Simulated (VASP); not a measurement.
# Te2Mo in VASP: single point with PBEsol

Aim: the single point of Te2Mo with PBEsol.

Everything below comes from runs of VASP 6.6.1. Logs are shortened: lines on timing, memory, paths and dates and some standing lists are left out, and cuts for length are marked.

## (1) The cell of the first run

The cell holds a slab with vacuum, 3 atoms: a = 3.456 Å, b = 3.456 Å, c = 25.560 Å, α = 90.00°, β = 90.00°, γ = 120.00°.

## (2) Single point, PBEsol

The input, INCAR:

```
SYSTEM = Te2Mo
ALGO = Normal ; DIPOL = 0.5 0.5 0.372
EDIFF = 1E-6 ; ENCUT = 400
GGA = PS ; GGA_COMPAT = .FALSE.
IDIPOL = 3 ; ISIF = 2
ISMEAR = 0 ; LASPH = .TRUE.
LCHARG = .TRUE. ; LDIPOL = .TRUE.
LELF = .TRUE. ; LREAL = .FALSE.
LVACPOTAV = .TRUE. ; LVHAR = .TRUE.
LWAVE = .FALSE. ; NBANDS = 20
NELM = 120 ; NELMDL = -8
PREC = Accurate ; SIGMA = 0.04
```

The input, KPOINTS:

```
k-points
0
G
  12 12 1
  0 0 0
```

The input, POSCAR:

```
Te2Mo
1.0
    3.4561026184      0.0000000000      0.0000000000
   -1.7280513092      2.9930726656      0.0000000000
    0.0000000000      0.0000000000     25.5600000000
Te Mo
2 1
Direct
    0.6666666667      0.3333333333      0.3005705668
    0.6666666667      0.3333333333      0.4430191311
    0.3333333333      0.6666666667      0.3716708651
```

Potentials or basis: VASP PAW PBE potentials, release 64 (Te, Mo_sv).

On the command line:

```bash
$ cat potpaw_PBE.64/Te/POTCAR potpaw_PBE.64/Mo_sv/POTCAR > POTCAR
$ mpirun -np 1 vasp_std > vasp.out
```

OUTCAR:

```text
SYSTEM = Te2Mo
   EDIFF = 1E-6
   ENCUT = 400
   GGA = PS
   ISIF = 2
   ISMEAR = 0
   LASPH = .TRUE.
   LREAL = .FALSE.
   NELM = 120
   NELMDL = -8
   PREC = Accurate

 ion  position               nearest neighbor table
   1  0.667  0.333  0.301-   3 2.70   3 2.70   3 2.70   2 3.64
   2  0.667  0.333  0.443-   3 2.70   3 2.70   3 2.70   1 3.64
   3  0.333  0.667  0.372-   1 2.70   1 2.70   1 2.70   2 2.70   2 2.70   2 2.70

  LATTYP: Found a hexagonal cell.
 ALAT       =     3.4561026184
 C/A-ratio  =     7.3956137367

  Lattice vectors:

 A1 = (   3.4561026184,   0.0000000000,   0.0000000000)
 A2 = (  -1.7280513092,   2.9930726656,   0.0000000000)
 A3 = (   0.0000000000,   0.0000000000,  25.5600000000)

Analysis of symmetry for initial positions (statically):
=====================================================================
 Subroutine PRICEL returns:
 Original cell was already a primitive cell.

 Routine SETGRP: Setting up the symmetry group for a
 hexagonal supercell.

 Subroutine GETGRP returns: Found  6 space group operations
 (whereof  6 operations were pure point group operations)
 out of a pool of 24 trial point group operations.

The static configuration has the point symmetry C_3v.

Analysis of symmetry for dynamics (positions and initial velocities):
=====================================================================
 Subroutine PRICEL returns:
 Original cell was already a primitive cell.

 Routine SETGRP: Setting up the symmetry group for a
 hexagonal supercell.

 Subroutine GETGRP returns: Found  6 space group operations
 (whereof  6 operations were pure point group operations)
 out of a pool of 24 trial point group operations.

The dynamic configuration has the point symmetry C_3v.

 Subroutine INISYM returns: Found  6 space group operations
 (whereof  6 operations are pure point group operations),
 and found     1 'primitive' translations

----------------------------------------------------------------------------------------

                                     Primitive cell

  volume of cell :     264.4020

  direct lattice vectors                    reciprocal lattice vectors
     3.456102618  0.000000000  0.000000000     0.289343260  0.167052409  0.000000000
    -1.728051309  2.993072666  0.000000000     0.000000000  0.334104819  0.000000000
     0.000000000  0.000000000 25.560000000     0.000000000  0.000000000  0.039123631

  length of vectors
     3.456102618  3.456102618 25.560000000     0.334104819  0.334104819  0.039123631

  position of ions in fractional coordinates (direct lattice)
     0.666666667  0.333333333  0.300570567
     0.666666667  0.333333333  0.443019131
     0.333333333  0.666666667  0.371670865

  ion indices of the primitive-cell ions
   primitive index   ion index
                 1           1
                 2           2
                 3           3

----------------------------------------------------------------------------------------

 KPOINTS: k-points

Automatic generation of k-mesh.
 Grid dimensions read from file:
 generate k-points for:   12   12    1

 Generating k-lattice:

  Cartesian coordinates                     Fractional coordinates (reciprocal lattice)
     0.024111938  0.013921034  0.000000000     0.083333333  0.000000000  0.000000000
     0.000000000  0.027842068  0.000000000     0.000000000  0.083333333  0.000000000
     0.000000000  0.000000000  0.039123631     0.000000000  0.000000000  1.000000000

  Length of vectors
     0.027842068  0.027842068  0.039123631

  Shift w.r.t. Gamma in fractional coordinates (k-lattice)
     0.000000000  0.000000000  0.000000000

 Subroutine IBZKPT returns following result:
 ===========================================

 Found     19 irreducible k-points:

 Following reciprocal coordinates:
            Coordinates               Weight
  0.000000  0.000000  0.000000      1.000000
  0.083333 -0.000000  0.000000      6.000000
  0.166667 -0.000000  0.000000      6.000000
  0.250000  0.000000  0.000000      6.000000
  0.333333  0.000000  0.000000      6.000000
  0.416667  0.000000  0.000000      6.000000
[... 11 lines left out ...]
  0.333333  0.250000  0.000000     12.000000
  0.333333  0.333333  0.000000      2.000000
   k-points           NKPTS =     19   k-points in BZ     NKDIM =     19   number of bands    NBANDS=     20
   number of dos      NEDOS =    301   number of ions     NIONS =      3
   total plane-waves  NPLWV =  96768
   dimension x,y,z NGX =    24 NGY =   24 NGZ =  168
   dimension x,y,z NGXF=    48 NGYF=   48 NGZF=  336
   ions per type =               2   1
   NGX,Y,Z   is equivalent  to a cutoff of  11.54, 11.54, 10.93 a.u.
   NGXF,Y,Z  is equivalent  to a cutoff of  23.09, 23.09, 21.85 a.u.
 SYSTEM =  Te2Mo
   PREC   = accura    normal or accurate (medium, high low for compatibility)
   ISTART =      0    job   : 0-new  1-cont  2-samecut
   ICHARG =      2    charge: 1-file 2-atom 10-const
   ISPIN  =      1    spin polarized calculation?
   LNONCOLLINEAR =      F non collinear calculations
   LSORBIT =      F    spin-orbit coupling
   LASPH  =      T    aspherical Exc in radial PAW
   ENCUT  =  400.0 eV  29.40 Ry    5.42 a.u.   5.64  5.64 41.68*2*pi/ulx,y,z
   NELM   =    120;   NELMIN=  2; NELMDL= -8     # of ELM steps
   EDIFF  = 0.1E-05   stopping-criterion for ELM
   LREAL  =      F    real-space projection
   EDIFFG = 0.1E-04   stopping-criterion for IOM
   NSW    =      0    number of steps for IOM
   IBRION =     -1    ionic relax: 0-MD 1-quasi-New 2-CG
   NFREE  =      0    steps in history (QN), initial steepest desc. (CG)
   ISIF   =      2    stress and relaxation
   ISYM   =      2    0-nonsym 1-usesym 2-fastsym
   POTIM  = 0.5000    time-step for ionic-motion
   TEBEG  =    0.0;   TEEND  =   0.0 temperature during run
   PSTRESS=    0.0 pullay stress
   NELECT =      26.0000    total number of electrons
   NUPDOWN=      -1.0000    fix difference up-down
   EMIN   =  10.00;   EMAX   =-10.00  energy-range for DOS
   EFERMI =   0.00;   METHOD = LEGACY
   ISMEAR =     0;   SIGMA  =   0.04  broadening in eV -4-tet -1-fermi 0-gaus
   EFERMI_NEDOS =   21; number of points for ismear=-14 and -15
   IALGO  =     38    algorithm
   IMIX   =      4    mixing-type and parameters
     AMIX     =   0.40;   BMIX     =  1.00
     AMIX_MAG =   1.60;   BMIX_MAG =  1.00
  volume/ion in A,a.u.               =      88.13       594.76
  Fermi-wavevector in a.u.,A,eV,Ry     =   0.755633  1.427940  7.768675  0.570982
  Thomas-Fermi vector in A             =   1.853572
   LORBIT       =      0    0 simple, 1 ext, 2 COOP (PROOUT), +10 PAW based schemes
   GGA     = PS    functional components
   LHFCALC =     F    Hartree Fock is set to
   AEXX    =    0.0000 exact exchange contribution
   IVDW    =     0    specifies the selected vdW correction
   LEPSILON=     F    determine dielectric tensor
   LRPA    =     F    only Hartree local field effects (RPA)
 non-spin polarized calculation
 Gauss-broadening in eV      SIGMA  =   0.04
  energy-cutoff  :      400.00
  volume of cell :      264.40
 maximum number of plane-waves:      4847
 NGX is ok and might be reduce to    24
   NGX = 11   NGY = 11   NGZ = 83

 number of electron      26.0000007 magnetization

 dipolmoment           0.000000      0.000000     -0.000490 electrons x Angstroem

 Free energy of the ion-electron system (eV)
  ---------------------------------------------------
  ext. energy  EPLUGINS =         0.00000000
  ---------------------------------------------------
  free energy    TOTEN  =       -19.60562032 eV

  energy without entropy =      -19.60562032  energy(sigma->0) =      -19.60562032

 E-fermi :  -0.9816     XC(G=0):  -3.3760

 val. band max:       -1.2753685965   @ k =   0.3333   0.3333   0.0000
 cond. band min:      -0.0143569136   @ k =   0.2500   0.1667   0.0000
 fundamental gap:      1.2610116829
 Fermi energy:        -0.9816410363

 k-point     1 :       0.0000    0.0000    0.0000
  band No.  band energies     occupation
      1     -61.7841      2.00000
      2     -36.0236      2.00000
      3     -35.8345      2.00000
      4     -35.8345      2.00000
      5     -14.1664      2.00000
      6     -13.2255      2.00000
[... 12 lines left out ...]
     19       3.2524      0.00000
     20       3.7550      0.00000

 k-point     2 :       0.0833   -0.0000    0.0000
  band No.  band energies     occupation
      1     -61.7832      2.00000
      2     -36.0211      2.00000
      3     -35.8452      2.00000
      4     -35.8369      2.00000
      5     -14.0614      2.00000
      6     -13.1512      2.00000
[... 12 lines left out ...]
     19       3.3757      0.00000
     20       3.8798      0.00000

 k-point     3 :       0.1667   -0.0000    0.0000
  band No.  band energies     occupation
      1     -61.7809      2.00000
      2     -36.0147      2.00000
      3     -35.8746      2.00000
      4     -35.8437      2.00000
      5     -13.7551      2.00000
      6     -12.9348      2.00000
[... 12 lines left out ...]
     19       3.7327      0.00000
     20       4.2217      0.00000

 k-point     4 :       0.2500    0.0000    0.0000
  band No.  band energies     occupation
      1     -61.7777      2.00000
      2     -36.0058      2.00000
      3     -35.9143      2.00000
      4     -35.8530      2.00000
      5     -13.2777      2.00000
      6     -12.5995      2.00000
[... 314 lines left out ...]
 k-point    18 :       0.3333    0.2500    0.0000
  band No.  band energies     occupation
      1     -61.7702      2.00000
      2     -35.9848      2.00000
      3     -35.9657      2.00000
      4     -35.9168      2.00000
      5     -11.6704      2.00000
      6     -11.4976      2.00000
[... 12 lines left out ...]
     19       4.7600      0.00000
     20       5.8536      0.00000

 k-point    19 :       0.3333    0.3333    0.0000
  band No.  band energies     occupation
      1     -61.7698      2.00000
      2     -35.9835      2.00000
      3     -35.9542      2.00000
      4     -35.9349      2.00000
      5     -11.5546      2.00000
      6     -11.4155      2.00000
[... 12 lines left out ...]
     19       3.9485      0.00000
     20       6.0411      0.00000

------------------------ aborting loop because EDIFF is reached ----------------------------------------

  FORCE on cell =-STRESS in cart. coord.  units (eV):
  Direction    XX          YY          ZZ          XY          YZ          ZX
  --------------------------------------------------------------------------------------
  -------------------------------------------------------------------------------------
  Total        0.6453105      0.6453105     -0.1611517      0.0000000      0.0000000      0.0000000
  in kB        3.9103405      3.9103405     -0.9765192      0.0000000      0.0000000      0.0000000
  external PRESSURE =       2.2813872 kB  Pullay stress =       0.0000000 kB

 VOLUME and BASIS-vectors are now :
 -----------------------------------------------------------------------------
  energy-cutoff  :      400.00
  volume of cell :      264.40
      direct lattice vectors                 reciprocal lattice vectors
     3.456102618  0.000000000  0.000000000     0.289343260  0.167052409  0.000000000
    -1.728051309  2.993072666  0.000000000     0.000000000  0.334104819  0.000000000
     0.000000000  0.000000000 25.560000000     0.000000000  0.000000000  0.039123631

 POSITION                                       TOTAL-FORCE (eV/Angst)
 -----------------------------------------------------------------------------------
      1.72805      0.99769      7.68258         0.000000      0.000000     -0.019816
      1.72805      0.99769     11.32357         0.000000      0.000000     -0.051780
     -0.00000      1.99538      9.49991        -0.000000     -0.000000      0.071596
 -----------------------------------------------------------------------------------
    total drift:                                0.000000     -0.000000      0.000800

  FREE ENERGIE OF THE ION-ELECTRON SYSTEM (eV)
  ---------------------------------------------------
  free  energy   TOTEN  =       -19.6056203228 eV

  energy  without entropy=      -19.6056203228  energy(sigma->0) =      -19.60562032

 vacuum level on the upper side and lower side of the slab         3.612         3.621
```

Run time: 1.7 min. Hardware: 1 thread of Intel Xeon 8481C, shared host; peak memory 0.32 GiB.

What came out:

```yaml
Free_energy: -19.6056 eV
Largest_force: 0.072 eV/Å
Band_gap_on_the_k_mesh: 1.26 eV (least direct gap 1.30 eV)
```

Forces on the atoms (eV/Å):
```
Te   0.000  0.000 -0.020
Te   0.000  0.000 -0.052
Mo   0.000  0.000  0.072
```

Caveat: the PAW data sets were made with another functional, which shifts forces and pressure a little; spin-orbit coupling is left out, which moves the levels of the heavy elements.
